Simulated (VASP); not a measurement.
# Na2S (Pnma) in VASP: single point with PBE

Aim: the single point of Na2S with PBE.

All numbers are computed with VASP 6.6.1; they aren't measurements. Logs are shortened: lines on timing, memory, paths and dates and some standing lists are left out, and cuts for length are marked.

## (1) The cell of the first run

The structure is orthorhombic, space group Pnma (No. 62). Conventional cell: a = 6.707 Å, b = 4.120 Å, c = 8.025 Å, α = 90.00°, β = 90.00°, γ = 90.00°. Na (site symmetry m) has 4 S at 2.61 to 2.71 Å and 8 Na at 3.10 to 3.26 Å within 3.4 Å. Within 3.7 Å of Na (site symmetry m) lie 5 S at 2.78 to 3.04 Å and 10 Na at 3.10 to 3.55 Å. Within 3.4 Å of S (site symmetry m) lie 9 Na at 2.61 to 3.04 Å.

## (2) Single point, PBE

File INCAR:

```
PREC = Accurate ; ENCUT = 520
EDIFF = 1E-6 ; ISMEAR = -1
SIGMA = 0.02 ; LREAL = F
LASPH = T ; NELM = 100
ALGO = Normal ; ISIF = 2
LWAVE = F ; LCHARG = F
GGA = PE ; NBANDS = 52
```

File KPOINTS:

```
Automatic mesh
0
Gamma
  4 7 4
```

File POSCAR:

```
Na2S
1.0
    6.7070000000      0.0000000000      0.0000000000
    0.0000000000      4.1200000000      0.0000000000
    0.0000000000      0.0000000000      8.0250000000
Na S
8 4
Direct
    0.1507297010      0.2500000000      0.5705802351
    0.3492702990      0.7500000000      0.0705802351
    0.6507297010      0.2500000000      0.9294197649
    0.8492702990      0.7500000000      0.4294197649
    0.0277967055      0.2500000000      0.1776538228
    0.4722032945      0.7500000000      0.6776538228
    0.5277967055      0.2500000000      0.3223461772
    0.9722032945      0.7500000000      0.8223461772
    0.2506748667      0.2500000000      0.8849191999
    0.2493251333      0.7500000000      0.3849191999
    0.7506748667      0.2500000000      0.6150808001
    0.7493251333      0.7500000000      0.1150808001
```

Potentials or basis: VASP PAW PBE potentials, release 64 (Na_pv, S).

Launch:

```
cat potpaw_PBE.64/Na_pv/POTCAR potpaw_PBE.64/S/POTCAR > POTCAR
mpirun -np 1 vasp_std > vasp.out
```

OUTCAR:

```text
PREC = Accurate
   ENCUT = 520
   EDIFF = 1E-6
   ISMEAR = -1
   LREAL = F
   LASPH = T
   NELM = 100
   ISIF = 2
   GGA = PE

 ion  position               nearest neighbor table
   1  0.151  0.250  0.571-   9 2.61  10 2.63  10 2.63  11 2.71
   2  0.349  0.750  0.071-  10 2.61   9 2.63   9 2.63  12 2.71
   3  0.651  0.250  0.929-  11 2.61  12 2.63  12 2.63   9 2.71
   4  0.849  0.750  0.429-  12 2.61  11 2.63  11 2.63  10 2.71
   5  0.028  0.250  0.178-   9 2.78
   6  0.472  0.750  0.678-  10 2.78
   7  0.528  0.250  0.322-  11 2.78
   8  0.972  0.750  0.822-  12 2.78
   9  0.251  0.250  0.885-   1 2.61   2 2.63   2 2.63   3 2.71   5 2.78
  10  0.249  0.750  0.385-   2 2.61   1 2.63   1 2.63   4 2.71   6 2.78
  11  0.751  0.250  0.615-   3 2.61   4 2.63   4 2.63   1 2.71   7 2.78
  12  0.749  0.750  0.115-   4 2.61   3 2.63   3 2.63   2 2.71   8 2.78

  LATTYP: Found a simple orthorhombic cell.
 ALAT       =     4.1200000000
 B/A-ratio  =     1.6279126214
 C/A-ratio  =     1.9478155340

  Lattice vectors:

 A1 = (   0.0000000000,  -4.1200000000,   0.0000000000)
 A2 = (   6.7070000000,   0.0000000000,   0.0000000000)
 A3 = (   0.0000000000,   0.0000000000,   8.0250000000)

Analysis of symmetry for initial positions (statically):
=====================================================================
 Subroutine PRICEL returns:
 Original cell was already a primitive cell.

 Routine SETGRP: Setting up the symmetry group for a
 simple orthorhombic supercell.

 Subroutine GETGRP returns: Found  8 space group operations
 (whereof  2 operations were pure point group operations)
 out of a pool of  8 trial point group operations.

The static configuration has the point symmetry S_2 .
 The point group associated with its full space group is D_2h.

Analysis of symmetry for dynamics (positions and initial velocities):
=====================================================================
 Subroutine PRICEL returns:
 Original cell was already a primitive cell.

 Routine SETGRP: Setting up the symmetry group for a
 simple orthorhombic supercell.

 Subroutine GETGRP returns: Found  8 space group operations
 (whereof  2 operations were pure point group operations)
 out of a pool of  8 trial point group operations.

The dynamic configuration has the point symmetry S_2 .
 The point group associated with its full space group is D_2h.

 Subroutine INISYM returns: Found  8 space group operations
 (whereof  2 operations are pure point group operations),
 and found     1 'primitive' translations

----------------------------------------------------------------------------------------

                                     Primitive cell

  volume of cell :     221.7535

  direct lattice vectors                    reciprocal lattice vectors
     6.707000000  0.000000000  0.000000000     0.149097957  0.000000000  0.000000000
     0.000000000  4.120000000  0.000000000     0.000000000  0.242718447  0.000000000
     0.000000000  0.000000000  8.025000000     0.000000000  0.000000000  0.124610592

  length of vectors
     6.707000000  4.120000000  8.025000000     0.149097957  0.242718447  0.124610592

  position of ions in fractional coordinates (direct lattice)
     0.150729701  0.250000000  0.570580235
     0.349270299  0.750000000  0.070580235
     0.650729701  0.250000000  0.929419765
     0.849270299  0.750000000  0.429419765
     0.027796706  0.250000000  0.177653823
     0.472203294  0.750000000  0.677653823
     0.527796706  0.250000000  0.322346177
     0.972203294  0.750000000  0.822346177
     0.250674867  0.250000000  0.884919200
     0.249325133  0.750000000  0.384919200
     0.750674867  0.250000000  0.615080800
     0.749325133  0.750000000  0.115080800

  ion indices of the primitive-cell ions
   primitive index   ion index
                 1           1
                 2           2
                 3           3
                 4           4
                 5           5
                 6           6
                 7           7
                 8           8
                 9           9
                10          10
                11          11
                12          12

----------------------------------------------------------------------------------------

 KPOINTS: Automatic mesh

Automatic generation of k-mesh.
 Grid dimensions read from file:
 generate k-points for:    4    7    4

 Generating k-lattice:

  Cartesian coordinates                     Fractional coordinates (reciprocal lattice)
     0.037274489  0.000000000  0.000000000     0.250000000  0.000000000  0.000000000
     0.000000000  0.034674064  0.000000000     0.000000000  0.142857143  0.000000000
     0.000000000  0.000000000  0.031152648     0.000000000  0.000000000  0.250000000

  Length of vectors
     0.037274489  0.034674064  0.031152648

  Shift w.r.t. Gamma in fractional coordinates (k-lattice)
     0.000000000  0.000000000  0.000000000

 Subroutine IBZKPT returns following result:
 ===========================================

 Found     36 irreducible k-points:

 Following reciprocal coordinates:
            Coordinates               Weight
  0.000000  0.000000  0.000000      1.000000
  0.250000  0.000000  0.000000      2.000000
  0.500000  0.000000  0.000000      1.000000
  0.000000  0.142857  0.000000      2.000000
  0.250000  0.142857  0.000000      4.000000
  0.500000  0.142857  0.000000      2.000000
[... 16 lines left out ...]
  0.250000  0.428571  0.250000      8.000000
  0.500000  0.428571  0.250000      4.000000
 [... further k-points ...]
   k-points           NKPTS =     36   k-points in BZ     NKDIM =     36   number of bands    NBANDS=     52
   number of dos      NEDOS =    301   number of ions     NIONS =     12
   total plane-waves  NPLWV =  96000
   dimension x,y,z NGX =    50 NGY =   32 NGZ =   60
   dimension x,y,z NGXF=   100 NGYF=   64 NGZF=  120
   ions per type =               8   4
   NGX,Y,Z   is equivalent  to a cutoff of  12.39, 12.91, 12.43 a.u.
   NGXF,Y,Z  is equivalent  to a cutoff of  24.79, 25.82, 24.86 a.u.
 SYSTEM =  unknown system
   PREC   = accura    normal or accurate (medium, high low for compatibility)
   ISTART =      0    job   : 0-new  1-cont  2-samecut
   ICHARG =      2    charge: 1-file 2-atom 10-const
   ISPIN  =      1    spin polarized calculation?
   LNONCOLLINEAR =      F non collinear calculations
   LSORBIT =      F    spin-orbit coupling
   LASPH  =      T    aspherical Exc in radial PAW
   ENCUT  =  520.0 eV  38.22 Ry    6.18 a.u.  12.47  7.66 14.92*2*pi/ulx,y,z
   NELM   =    100;   NELMIN=  2; NELMDL= -5     # of ELM steps
   EDIFF  = 0.1E-05   stopping-criterion for ELM
   LREAL  =      F    real-space projection
   EDIFFG = 0.1E-04   stopping-criterion for IOM
   NSW    =      0    number of steps for IOM
   IBRION =     -1    ionic relax: 0-MD 1-quasi-New 2-CG
   NFREE  =      0    steps in history (QN), initial steepest desc. (CG)
   ISIF   =      2    stress and relaxation
   ISYM   =      2    0-nonsym 1-usesym 2-fastsym
   POTIM  = 0.5000    time-step for ionic-motion
   TEBEG  =    0.0;   TEEND  =   0.0 temperature during run
   PSTRESS=    0.0 pullay stress
   NELECT =      80.0000    total number of electrons
   NUPDOWN=      -1.0000    fix difference up-down
   EMIN   =  10.00;   EMAX   =-10.00  energy-range for DOS
   EFERMI =   0.00;   METHOD = LEGACY
   ISMEAR =    -1;   SIGMA  =   0.02  broadening in eV -4-tet -1-fermi 0-gaus
   EFERMI_NEDOS =   21; number of points for ismear=-14 and -15
   IALGO  =     38    algorithm
   IMIX   =      4    mixing-type and parameters
     AMIX     =   0.40;   BMIX     =  1.00
     AMIX_MAG =   1.60;   BMIX_MAG =  1.00
  volume/ion in A,a.u.               =      18.48       124.71
  Fermi-wavevector in a.u.,A,eV,Ry     =   1.165417  2.202319 18.479385  1.358197
  Thomas-Fermi vector in A             =   2.301943
   LORBIT       =      0    0 simple, 1 ext, 2 COOP (PROOUT), +10 PAW based schemes
   GGA     = PE    functional components
   LHFCALC =     F    Hartree Fock is set to
   AEXX    =    0.0000 exact exchange contribution
   IVDW    =     0    specifies the selected vdW correction
   LEPSILON=     F    determine dielectric tensor
   LRPA    =     F    only Hartree local field effects (RPA)
 non-spin polarized calculation
  energy-cutoff  :      520.00
  volume of cell :      221.75
 maximum number of plane-waves:      6022
 NGX is ok and might be reduce to    50
   NGX = 25   NGY = 15   NGZ = 29

 number of electron      80.0000033 magnetization

 Free energy of the ion-electron system (eV)
  ---------------------------------------------------
  ext. energy  EPLUGINS =         0.00000000
  ---------------------------------------------------
  free energy    TOTEN  =       -38.72878958 eV

  energy without entropy =      -38.72878958  energy(sigma->0) =      -38.72878958

 E-fermi :   2.3248     XC(G=0):  -8.8761

 val. band max:        1.8240466774   @ k =   0.0000   0.0000   0.0000
 cond. band min:       4.5208684693   @ k =   0.0000   0.0000   0.0000
 fundamental gap:      2.6968217919
 Fermi energy:         2.3248055802

 k-point     1 :       0.0000    0.0000    0.0000
  band No.  band energies     occupation
      1     -20.8609      2.00000
      2     -20.8604      2.00000
      3     -20.8601      2.00000
      4     -20.8468      2.00000
      5     -20.8353      2.00000
      6     -20.8197      2.00000
[... 44 lines left out ...]
     51       9.6475      0.00000
     52       9.6553      0.00000
[... 1263 lines left out ...]
     51       9.8586      0.00000
     52       9.8591      0.00000

 [... further k-points ...]

------------------------ aborting loop because EDIFF is reached ----------------------------------------

  FORCE on cell =-STRESS in cart. coord.  units (eV):
  Direction    XX          YY          ZZ          XY          YZ          ZX
  --------------------------------------------------------------------------------------
  -------------------------------------------------------------------------------------
  Total        8.8734480      9.0439651      9.5344145     -0.0000000      0.0000000      0.0000000
  in kB       64.1109820     65.3429743     68.8864888     -0.0000000      0.0000000      0.0000000
  external PRESSURE =      66.1134817 kB  Pullay stress =       0.0000000 kB

 VOLUME and BASIS-vectors are now :
 -----------------------------------------------------------------------------
  energy-cutoff  :      520.00
  volume of cell :      221.75
      direct lattice vectors                 reciprocal lattice vectors
     6.707000000  0.000000000  0.000000000     0.149097957  0.000000000  0.000000000
     0.000000000  4.120000000  0.000000000     0.000000000  0.242718447  0.000000000
     0.000000000  0.000000000  8.025000000     0.000000000  0.000000000  0.124610592

 POSITION                                       TOTAL-FORCE (eV/Angst)
 -----------------------------------------------------------------------------------
      1.01094      1.03000      4.57891        -0.002295      0.000000     -0.006756
      2.34256      3.09000      0.56641         0.002295      0.000000     -0.006756
      4.36444      1.03000      7.45859        -0.002295     -0.000000      0.006756
      5.69606      3.09000      3.44609         0.002295     -0.000000      0.006756
      0.18643      1.03000      1.42567         0.011831     -0.000000      0.007577
      3.16707      3.09000      5.43817        -0.011831     -0.000000      0.007577
      3.53993      1.03000      2.58683         0.011831      0.000000     -0.007577
      6.52057      3.09000      6.59933        -0.011831     -0.000000     -0.007577
      1.68128      1.03000      7.10148        -0.007107     -0.000000     -0.007071
      1.67222      3.09000      3.08898         0.007107      0.000000     -0.007071
      5.03478      1.03000      4.93602        -0.007107     -0.000000      0.007071
      5.02572      3.09000      0.92352         0.007107     -0.000000      0.007071
 -----------------------------------------------------------------------------------
    total drift:                               -0.000000     -0.000000      0.000000

  FREE ENERGIE OF THE ION-ELECTRON SYSTEM (eV)
  ---------------------------------------------------
  free  energy   TOTEN  =       -38.7287895754 eV

  energy  without entropy=      -38.7287895754  energy(sigma->0) =      -38.72878958
```

It took 4.3 min on 1 thread of Intel Xeon Platinum 8488C (Sapphire Rapids), shared host; peak memory 0.48 GiB.

Results:

- Free energy: -38.7288 eV
- Pressure: 6.6 GPa
- Largest force: 0.014 eV/Å
- Band gap on the k mesh: 2.70 eV

Forces on the atoms (eV/Å):
```
Na  -0.002  0.000 -0.007
Na   0.002  0.000 -0.007
Na  -0.002  0.000  0.007
Na   0.002  0.000  0.007
Na   0.012  0.000  0.008
Na  -0.012  0.000  0.008
Na   0.012  0.000 -0.008
Na  -0.012  0.000 -0.008
S   -0.007  0.000 -0.007
S    0.007  0.000 -0.007
S   -0.007  0.000  0.007
S    0.007  0.000  0.007
```

Stress tensor (GPa, compression positive):
```
6.41 0.00 0.00
0.00 6.53 0.00
0.00 0.00 6.89
```

Caveat: the cell stands under pressure.
